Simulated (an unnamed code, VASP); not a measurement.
Two plane-wave programs on BN

```xyz
2
Lattice="0.0000 1.8102 1.8102 1.8102 0.0000 1.8102 1.8102 1.8102 0.0000" Properties=species:S:1:pos:R:3 pbc="T T T"
B     0.0000    0.0000    0.0000
N     0.9051    0.9051    0.9051
```

Alike in both runs: task single point; functional r2SCAN; k mesh 12 × 12 × 12; no spin polarisation.

```csv
,VASP,unnamed code
version,VASP 6.6.1,unnamed code
potentials or method,"VASP PAW PBE potentials, release 64 (B_h, N_h)","scalar-relativistic, plane waves, PAW"
plane-wave cutoff (eV),1460,500
occupations,"gaussian, width 0.01 eV",fixed
valence electrons in the cell,8,8
```

The unnamed code gave:

```
pressure (GPa) : -3.4
```

**Question.** What did VASP give for the same quantities?

**Answer.** Pressure (GPa): -3.9.

VASP's potentials were made for PBE, not for r2SCAN.

How long it took:

|  | VASP | unnamed code |
| --- | --- | --- |
| wall time | not given | 1.9 s |
| run on | 1 core | 2 threads |
| processor | AMD EPYC 7R43 (Zen 3) | Intel Xeon at 2.3 GHz |
| launch command | `mpirun -np 1 vasp_std > vasp.out` | `dft run input.yaml --threads 2 --pin off --max-ram 8192MiB --backend cpu --events-out ev --progress --plain --runs-dir out` |

Each time is that of a single run on a shared host, so it is rough. A time includes anything else that the run computed. The unnamed code was a development build.
